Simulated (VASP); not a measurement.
The system is V.

```
CELL_PARAMETERS angstrom
-1.49887 1.49887 1.49887
1.49887 -1.49887 1.49887
1.49887 1.49887 -1.49887
ATOMIC_POSITIONS crystal
V 0.00000 0.00000 0.00000
```

Program: VASP 6.6.1. Alike in all runs: spin collinear, ferromagnetic start; cell as given; k mesh 16 × 16 × 16; cutoff (eV) 520; smearing fermi-dirac 0.05 eV.

Q: Order these runs on this cell by their pressure, lowest first.
A. level PBEsol; potentials or basis VASP PAW PBE potentials, release 64 (V_sv)
B. level r2SCAN; potentials or basis VASP PAW PBE potentials, release 64 (V_sv)
C. level LDA; potentials or basis VASP PAW LDA potentials, release 64 (V_sv)
D. level PBE; potentials or basis VASP PAW PBE potentials, release 64 (V_sv)

A: C (-12.7 GPa), A (-6.8 GPa), B (-1.9 GPa), D (0.3 GPa).

Caveats: the moments typed at the start vanished in this run; the cell stands under tension (at least some runs); the PAW data sets were made with another functional, which shifts forces and pressure a little (at least some runs).

Cost: 4 timed runs behind this needed 88 s to 8.7 min of wall time each, on one MPI rank of Intel Xeon 8259CL. For example: PBE single point, 1.9 min. Launch command: `mpirun -np 1 vasp_std > vasp.out`. The hosts were shared with other jobs, which can slow a run.
